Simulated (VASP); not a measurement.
Here is a VASP 6.6.1 calculation.

File INCAR:

```
SYSTEM = K
  PREC = Accurate
  ENCUT = 600
  EDIFF = 1E-6
  ISMEAR = -1
  SIGMA = 0.1
  LREAL = .FALSE.
  LASPH = .TRUE.
  NELM = 60
  ALGO = Normal
  ISIF = 4
  LWAVE = .FALSE.
  LCHARG = .FALSE.
  GGA = PE
  IBRION = 2
  NSW = 50
  EDIFFG = -0.005
```

The input KPOINTS:

```
Automatic mesh
0
G
  8 8 3
  0 0 0
```

File POSCAR:

```
K
1.0
    3.9765280818      0.0000000000      0.0000000000
   -1.9882640409      3.4437743377      0.0000000000
    0.0000000000      0.0000000000     12.9237162659
K
4
Direct
    0.0000000000      0.0000000000      0.0000000000
    0.0000000000      0.0000000000      0.5000000000
    0.3333333333      0.6666666667      0.2500000000
    0.6666666667      0.3333333333      0.7500000000
```

Potentials or basis: VASP PAW PBE potentials, release 64 (K_sv).

Launch:

```console
$ cat potpaw_PBE.64/K_sv/POTCAR > POTCAR
$ mpirun -np 1 vasp_std > vasp.out
```

What does it give for the band gap on the k mesh?

Zero (bands 18 and 19 overlap by 2.60 eV).

Step by step:
```
step  energy change (eV)  largest force (eV/Å)  pressure (GPa)  volume (Å³)
   1              0.0000                0.0000            4.78       176.98
   2             -0.0001                0.0000            4.78       176.98
   3             -0.0002                0.0000            4.78       176.98
   4             -0.0001                0.0000            4.77       176.98
   5             -0.0002                0.0000            4.78       176.98
```

The PBE cell relaxation behind this (4 atoms in its input) took 2.3 min on one MPI rank of Intel Xeon 6975P-C (Granite Rapids). The host was shared with other jobs, which can slow a run.
